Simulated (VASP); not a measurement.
## MgO: relaxation of the atoms with PBEsol

The system is MgO.

```
CELL_PARAMETERS angstrom
0.00000 2.08630 2.08630
2.08630 0.00000 2.08630
2.08630 2.08630 0.00000
ATOMIC_POSITIONS crystal
Mg 0.00000 0.00000 0.00000
O 0.50000 0.50000 0.50000
```

This cell differs from its parent crystal: strained cell.

* Program: VASP 6.6.1
* Task: relaxation of the atoms
* Functional: PBEsol
* Potentials or basis: VASP PAW PBE potentials, release 64 (Mg, O)
* Cutoff: 520 eV
* k mesh: 8 × 8 × 8
* Occupations: gaussian, width 0.02 eV
* Spin: no spin polarisation
* Dipole correction: no
* Further INCAR settings: ALGO = Normal; EDIFF = 1e-07; IBRION = 2; EDIFFG = -0.002; NSW = 60

| Item | Value |
| --- | --- |
| Pressure after relaxing | 4.5 GPa |
| Band gap on the k mesh | 4.91 eV |

Final structure:
```
CELL_PARAMETERS angstrom
0.00000 2.08630 2.08630
2.08630 0.00000 2.08630
2.08630 2.08630 0.00000
ATOMIC_POSITIONS crystal
Mg 0.00000 0.00000 0.00000
O 0.50000 0.50000 0.50000
```

Levels at points of the mesh, in eV from the valence-band top:
```csv
k point,band 1,band 2,band 3,band 4,band 5,band 6,band 7,band 8
"(0.00, 0.00, 0.00)",-17.36,0.00,0.00,0.00,4.91,15.79,15.79,15.79
"(0.50, 0.00, 0.00)",-15.97,-4.81,-0.70,-0.70,7.92,12.82,16.47,16.47
"(0.50, 0.50, 0.00)",-15.69,-4.26,-1.41,-1.41,8.95,10.18,13.27,19.28
```

It took 5 s on 1 thread of Intel Xeon 8481C, with other jobs on the host, peak memory 0.14 GiB.

Caveat: the cell differs from its parent crystal (strained cell); the relaxation stopped at its first step, so nothing moved; the PAW data sets were made with another functional, which shifts forces and pressure a little.
